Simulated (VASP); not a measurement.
# AlNi in VASP: a series of runs

Runs on AlNi. Level: PBE. Tasks: single point.

Everything below comes from runs of VASP 6.6.1. Logs are shortened: lines on timing, memory, paths and dates and some standing lists are left out, and cuts for length are marked.

### Step 1. The cell of the first run

The cell holds a wire or tube with vacuum around it, 8 atoms: a = 11.400 Å, b = 13.400 Å, c = 4.730 Å, α = 90.00°, β = 90.00°, γ = 90.00°.

### Step 2. Single point, PBE

INCAR reads:

```
PREC = Accurate ; ENCUT = 520
EDIFF = 1E-6 ; ISMEAR = 0
SIGMA = 0.05 ; LREAL = False
LASPH = True ; NELM = 100
ALGO = Normal ; ISIF = 2
LWAVE = False ; LCHARG = False
GGA = PE ; NBANDS = 36
```

KPOINTS reads:

```
regular mesh
0
Gamma
  1 1 11
```

POSCAR reads:

```
AlNi
1.0
   11.4000000000      0.0000000000      0.0000000000
    0.0000000000     13.4000000000      0.0000000000
    0.0000000000      0.0000000000      4.7297145362
Al Ni
4 4
Direct
    0.6198813910      0.5000000000      0.0193463054
    0.5000000000      0.3484601270      0.3333333333
    0.5000000000      0.6515398730      0.3333333333
    0.3801186090      0.5000000000      0.6473203613
    0.4099045214      0.5000000000      0.1495590231
    0.5900954786      0.5000000000      0.5171076435
    0.5000000000      0.3702506314      0.8333333333
    0.5000000000      0.6297493686      0.8333333333
```

Potentials or basis: VASP PAW PBE potentials, release 64 (Al, Ni).

On the command line:

```sh
$ cat potpaw_PBE.64/Al/POTCAR potpaw_PBE.64/Ni/POTCAR > POTCAR
$ mpirun -np 1 vasp_std > vasp.out
```

OUTCAR:

```text
PREC = Accurate
   ENCUT = 520
   EDIFF = 1E-6
   ISMEAR = 0
   LREAL = False
   LASPH = True
   NELM = 100
   ISIF = 2
   GGA = PE

 ion  position               nearest neighbor table
   1  0.620  0.500  0.019-   6 2.38   7 2.38   8 2.38   6 2.40   5 2.47   3 2.86   2 2.86   4 3.25

   2  0.500  0.348  0.333-   7 2.38   7 2.38   5 2.44   6 2.44   1 2.86   4 2.86
   3  0.500  0.652  0.333-   8 2.38   8 2.38   5 2.44   6 2.44   1 2.86   4 2.86
   4  0.380  0.500  0.647-   5 2.38   7 2.38   8 2.38   5 2.40   6 2.47   2 2.86   3 2.86   1 3.25

   5  0.410  0.500  0.150-   4 2.38   4 2.40   2 2.44   3 2.44   1 2.47   8 2.51   7 2.51   6 2.69

   6  0.590  0.500  0.517-   1 2.38   1 2.40   2 2.44   3 2.44   4 2.47   7 2.51   8 2.51   5 2.69

   7  0.500  0.370  0.833-   4 2.38   1 2.38   2 2.38   2 2.38   6 2.51   5 2.51
   8  0.500  0.630  0.833-   4 2.38   1 2.38   3 2.38   3 2.38   6 2.51   5 2.51

  LATTYP: Found a simple orthorhombic cell.
 ALAT       =     4.7297145362
 B/A-ratio  =     2.4102934570
 C/A-ratio  =     2.8331519582

  Lattice vectors:

 A1 = (   0.0000000000,   0.0000000000,   4.7297145362)
 A2 = (  11.4000000000,   0.0000000000,   0.0000000000)
 A3 = (   0.0000000000,  13.4000000000,   0.0000000000)

Analysis of symmetry for initial positions (statically):
=====================================================================
 Subroutine PRICEL returns:
 Original cell was already a primitive cell.

 Routine SETGRP: Setting up the symmetry group for a
 simple orthorhombic supercell.

 Subroutine GETGRP returns: Found  4 space group operations
 (whereof  2 operations were pure point group operations)
 out of a pool of  8 trial point group operations.

The static configuration has the point symmetry C_1h.
 The point group associated with its full space group is C_2h.

Analysis of symmetry for dynamics (positions and initial velocities):
=====================================================================
 Subroutine PRICEL returns:
 Original cell was already a primitive cell.

 Routine SETGRP: Setting up the symmetry group for a
 simple orthorhombic supercell.

 Subroutine GETGRP returns: Found  4 space group operations
 (whereof  2 operations were pure point group operations)
 out of a pool of  8 trial point group operations.

The dynamic configuration has the point symmetry C_1h.
 The point group associated with its full space group is C_2h.

 Subroutine INISYM returns: Found  4 space group operations
 (whereof  2 operations are pure point group operations),
 and found     1 'primitive' translations

----------------------------------------------------------------------------------------

                                     Primitive cell

  volume of cell :     722.5112

  direct lattice vectors                    reciprocal lattice vectors
    11.400000000  0.000000000  0.000000000     0.087719298  0.000000000  0.000000000
     0.000000000 13.400000000  0.000000000     0.000000000  0.074626866  0.000000000
     0.000000000  0.000000000  4.729714536     0.000000000  0.000000000  0.211429251

  length of vectors
    11.400000000 13.400000000  4.729714536     0.087719298  0.074626866  0.211429251

  position of ions in fractional coordinates (direct lattice)
     0.619881391  0.500000000  0.019346305
     0.500000000  0.348460127  0.333333333
     0.500000000  0.651539873  0.333333333
     0.380118609  0.500000000  0.647320361
     0.409904521  0.500000000  0.149559023
     0.590095479  0.500000000  0.517107643
     0.500000000  0.370250631  0.833333333
     0.500000000  0.629749369  0.833333333

  ion indices of the primitive-cell ions
   primitive index   ion index
                 1           1
                 2           2
                 3           3
                 4           4
                 5           5
                 6           6
                 7           7
                 8           8

----------------------------------------------------------------------------------------

 KPOINTS: regular mesh

Automatic generation of k-mesh.
 Grid dimensions read from file:
 generate k-points for:    1    1   11

 Generating k-lattice:

  Cartesian coordinates                     Fractional coordinates (reciprocal lattice)
     0.087719298  0.000000000  0.000000000     1.000000000  0.000000000  0.000000000
     0.000000000  0.074626866  0.000000000     0.000000000  1.000000000  0.000000000
     0.000000000  0.000000000  0.019220841     0.000000000  0.000000000  0.090909091

  Length of vectors
     0.087719298  0.074626866  0.019220841

  Shift w.r.t. Gamma in fractional coordinates (k-lattice)
     0.000000000  0.000000000  0.000000000

 Subroutine IBZKPT returns following result:
 ===========================================

 Found      6 irreducible k-points:

 Following reciprocal coordinates:
            Coordinates               Weight
  0.000000  0.000000  0.000000      1.000000
  0.000000  0.000000  0.090909      2.000000
  0.000000  0.000000  0.181818      2.000000
  0.000000  0.000000  0.272727      2.000000
  0.000000  0.000000  0.363636      2.000000
  0.000000  0.000000  0.454545      2.000000
   k-points           NKPTS =      6   k-points in BZ     NKDIM =      6   number of bands    NBANDS=     36
   number of dos      NEDOS =    301   number of ions     NIONS =      8
   total plane-waves  NPLWV = 324000
   dimension x,y,z NGX =    90 NGY =  100 NGZ =   36
   dimension x,y,z NGXF=   180 NGYF=  200 NGZF=   72
   ions per type =               4   4
   NGX,Y,Z   is equivalent  to a cutoff of  13.12, 12.41, 12.65 a.u.
   NGXF,Y,Z  is equivalent  to a cutoff of  26.25, 24.81, 25.31 a.u.
 SYSTEM =  unknown system
   PREC   = accura    normal or accurate (medium, high low for compatibility)
   ISTART =      0    job   : 0-new  1-cont  2-samecut
   ICHARG =      2    charge: 1-file 2-atom 10-const
   ISPIN  =      1    spin polarized calculation?
   LNONCOLLINEAR =      F non collinear calculations
   LSORBIT =      F    spin-orbit coupling
   LASPH  =      T    aspherical Exc in radial PAW
   ENCUT  =  520.0 eV  38.22 Ry    6.18 a.u.  21.20 24.92  8.79*2*pi/ulx,y,z
   NELM   =    100;   NELMIN=  2; NELMDL= -5     # of ELM steps
   EDIFF  = 0.1E-05   stopping-criterion for ELM
   LREAL  =      F    real-space projection
   EDIFFG = 0.1E-04   stopping-criterion for IOM
   NSW    =      0    number of steps for IOM
   IBRION =     -1    ionic relax: 0-MD 1-quasi-New 2-CG
   NFREE  =      0    steps in history (QN), initial steepest desc. (CG)
   ISIF   =      2    stress and relaxation
   ISYM   =      2    0-nonsym 1-usesym 2-fastsym
   POTIM  = 0.5000    time-step for ionic-motion
   TEBEG  =    0.0;   TEEND  =   0.0 temperature during run
   PSTRESS=    0.0 pullay stress
   NELECT =      52.0000    total number of electrons
   NUPDOWN=      -1.0000    fix difference up-down
   EMIN   =  10.00;   EMAX   =-10.00  energy-range for DOS
   EFERMI =   0.00;   METHOD = LEGACY
   ISMEAR =     0;   SIGMA  =   0.05  broadening in eV -4-tet -1-fermi 0-gaus
   EFERMI_NEDOS =   21; number of points for ismear=-14 and -15
   IALGO  =     38    algorithm
   IMIX   =      4    mixing-type and parameters
     AMIX     =   0.40;   BMIX     =  1.00
     AMIX_MAG =   1.60;   BMIX_MAG =  1.00
  volume/ion in A,a.u.               =      90.31       609.47
  Fermi-wavevector in a.u.,A,eV,Ry     =   0.680970  1.286846  6.309289  0.463720
  Thomas-Fermi vector in A             =   1.759615
   LORBIT       =      0    0 simple, 1 ext, 2 COOP (PROOUT), +10 PAW based schemes
   GGA     = PE    functional components
   LHFCALC =     F    Hartree Fock is set to
   AEXX    =    0.0000 exact exchange contribution
   IVDW    =     0    specifies the selected vdW correction
   LEPSILON=     F    determine dielectric tensor
   LRPA    =     F    only Hartree local field effects (RPA)
 non-spin polarized calculation
 Gauss-broadening in eV      SIGMA  =   0.05
  energy-cutoff  :      520.00
  volume of cell :      722.51
 maximum number of plane-waves:     19488
 NGX is ok and might be reduce to    90

 number of electron      51.9999980 magnetization

 Free energy of the ion-electron system (eV)
  ---------------------------------------------------
  ext. energy  EPLUGINS =         0.00000000
  ---------------------------------------------------
  free energy    TOTEN  =       -32.50643850 eV

  energy without entropy =      -32.49904040  energy(sigma->0) =      -32.50273945

 E-fermi :  -2.5717     XC(G=0):  -2.9918

 val. band max:       -2.5833808296   @ k =   0.0000   0.0000   0.1818
 cond. band min:      -2.4178692312   @ k =   0.0000   0.0000   0.0000
 fundamental gap:      0.1655115983
 Fermi energy:        -2.5717358323

 k-point     1 :       0.0000    0.0000    0.0000
  band No.  band energies     occupation
      1     -11.0013      2.00000
      2      -8.3783      2.00000
      3      -7.8344      2.00000
      4      -6.7441      2.00000
      5      -5.4009      2.00000
      6      -5.2084      2.00000
[... 28 lines left out ...]
     35       1.6025      0.00000
     36       1.6548      0.00000

 k-point     2 :       0.0000    0.0000    0.0909
  band No.  band energies     occupation
      1     -10.9461      2.00000
      2      -8.3294      2.00000
      3      -7.8243      2.00000
      4      -6.7695      2.00000
      5      -5.6214      2.00000
      6      -5.1690      2.00000
[... 28 lines left out ...]
     35       1.6062      0.00000
     36       1.7540      0.00000

 k-point     3 :       0.0000    0.0000    0.1818
  band No.  band energies     occupation
      1     -10.7814      2.00000
      2      -8.1851      2.00000
      3      -7.8496      2.00000
      4      -6.8592      2.00000
      5      -5.8254      2.00000
      6      -5.3829      2.00000
[... 28 lines left out ...]
     35       1.6081      0.00000
     36       1.6740      0.00000

 k-point     4 :       0.0000    0.0000    0.2727
  band No.  band energies     occupation
      1     -10.5109      2.00000
      2      -8.0888      2.00000
      3      -7.9550      2.00000
      4      -6.8835      2.00000
      5      -5.8270      2.00000
      6      -5.6818      2.00000
[... 28 lines left out ...]
     35       1.6909      0.00000
     36       1.9598      0.00000

 k-point     5 :       0.0000    0.0000    0.3636
  band No.  band energies     occupation
      1     -10.1421      2.00000
      2      -8.5701      2.00000
      3      -7.6642      2.00000
      4      -6.6977      2.00000
      5      -6.0446      2.00000
      6      -5.6819      2.00000
[... 28 lines left out ...]
     35       1.6382      0.00000
     36       2.2245      0.00000

 k-point     6 :       0.0000    0.0000    0.4545
  band No.  band energies     occupation
      1      -9.6977      2.00000
      2      -9.1111      2.00000
      3      -7.3964      2.00000
      4      -6.3761      2.00000
      5      -6.3625      2.00000
      6      -5.9699      2.00000
[... 28 lines left out ...]
     35       1.4558      0.00000
     36       2.1909      0.00000

------------------------ aborting loop because EDIFF is reached ----------------------------------------

  FORCE on cell =-STRESS in cart. coord.  units (eV):
  Direction    XX          YY          ZZ          XY          YZ          ZX
  --------------------------------------------------------------------------------------
  -------------------------------------------------------------------------------------
  Total        0.0670819      0.0538216      0.0506534      0.0000000      0.0000000      0.0148978
  in kB        0.1487549      0.1193500      0.1123245      0.0000000      0.0000000      0.0330360
  external PRESSURE =       0.1268098 kB  Pullay stress =       0.0000000 kB

 VOLUME and BASIS-vectors are now :
 -----------------------------------------------------------------------------
  energy-cutoff  :      520.00
  volume of cell :      722.51
      direct lattice vectors                 reciprocal lattice vectors
    11.400000000  0.000000000  0.000000000     0.087719298  0.000000000  0.000000000
     0.000000000 13.400000000  0.000000000     0.000000000  0.074626866  0.000000000
     0.000000000  0.000000000  4.729714536     0.000000000  0.000000000  0.211429251

 POSITION                                       TOTAL-FORCE (eV/Angst)
 -----------------------------------------------------------------------------------
      7.06665      6.70000      0.09150        -0.002758      0.000000      0.000672
      5.70000      4.66937      1.57657        -0.000000     -0.003503      0.000000
      5.70000      8.73063      1.57657        -0.000000      0.003503      0.000000
      4.33335      6.70000      3.06164         0.002758      0.000000     -0.000672
      4.67291      6.70000      0.70737        -0.024235      0.000000     -0.008297
      6.72709      6.70000      2.44577         0.024235      0.000000      0.008297
      5.70000      4.96136      3.94143        -0.000000     -0.019488      0.000000
      5.70000      8.43864      3.94143        -0.000000      0.019488      0.000000
 -----------------------------------------------------------------------------------
    total drift:                                0.000000     -0.000000      0.000000

  FREE ENERGIE OF THE ION-ELECTRON SYSTEM (eV)
  ---------------------------------------------------
  free  energy   TOTEN  =       -32.5064384991 eV

  energy  without entropy=      -32.4990403968  energy(sigma->0) =      -32.50273945
```

Run time: 2.8 min. Hardware: 1 thread of Intel Xeon 6975P-C (Granite Rapids), shared host; peak memory 0.66 GiB.

What came out:

```yaml
Free_energy: -32.5064 eV
Largest_force: 0.026 eV/Å
Band_gap_on_the_k_mesh: zero (bands 26 and 27 overlap by 0.02 eV)
```

Forces on the atoms (eV/Å):
```
Al  -0.003  0.000  0.001
Al   0.000 -0.004  0.000
Al   0.000  0.004  0.000
Al   0.003  0.000 -0.001
Ni  -0.024  0.000 -0.008
Ni   0.024  0.000  0.008
Ni   0.000 -0.019  0.000
Ni   0.000  0.019  0.000
```

[end of part 1 of 2]

The gap in the log of VASP goes by the Fermi energy; the results here count the filled bands.